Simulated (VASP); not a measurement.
A run of VASP 6.6.1:

Contents of INCAR:

```
SYSTEM = Ca2C
PREC     = Accurate       ! precision mode
ENCUT    = 520            ! plane-wave cutoff, eV
EDIFF    = 1E-7           ! SCF threshold, eV
ISMEAR   = 0              ! smearing method
SIGMA    = 0.01           ! smearing width, eV
LREAL    = .FALSE.        ! projectors in reciprocal space
LASPH    = .TRUE.         ! aspherical terms in the spheres
NELM     = 80             ! most SCF steps
ALGO     = Normal         ! electronic algorithm
ISIF     = 2              ! what is computed and relaxed
LWAVE    = .FALSE.        ! write WAVECAR
LCHARG   = .FALSE.        ! write CHGCAR
NBANDS   = 19             ! bands
```

Contents of KPOINTS:

```
Automatic mesh
0
G
  8 8 8
  0 0 0
```

POSCAR

```
Ca2C
1.0
    0.0000000000      3.1285803954      3.1285803954
    3.1285803954      0.0000000000      3.1285803954
    3.1285803954      3.1285803954      0.0000000000
C Ca
1 2
Direct
    0.0000000000      0.0000000000      0.0000000000
    0.2500000000      0.2500000000      0.2500000000
    0.7500000000      0.7500000000      0.7500000000
```

Potentials or basis: VASP PAW LDA potentials, release 64 (C, Ca_sv).

Run with:

```sh
$ cat potpaw_LDA.64/C/POTCAR potpaw_LDA.64/Ca_sv/POTCAR > POTCAR
$ mpirun -np 1 vasp_std > vasp.out
```

Hardware: 1 thread of Intel(R) Xeon(R) Platinum 8488C (Sapphire Rapids) (shared host).

Problem. How long does it take, and how much memory?

Solution. Run time: 43 s on 1 thread of Intel(R) Xeon(R) Platinum 8488C (Sapphire Rapids) (shared host), peak memory 0.18 GiB. Counts: scf iterations 14, k points 29.
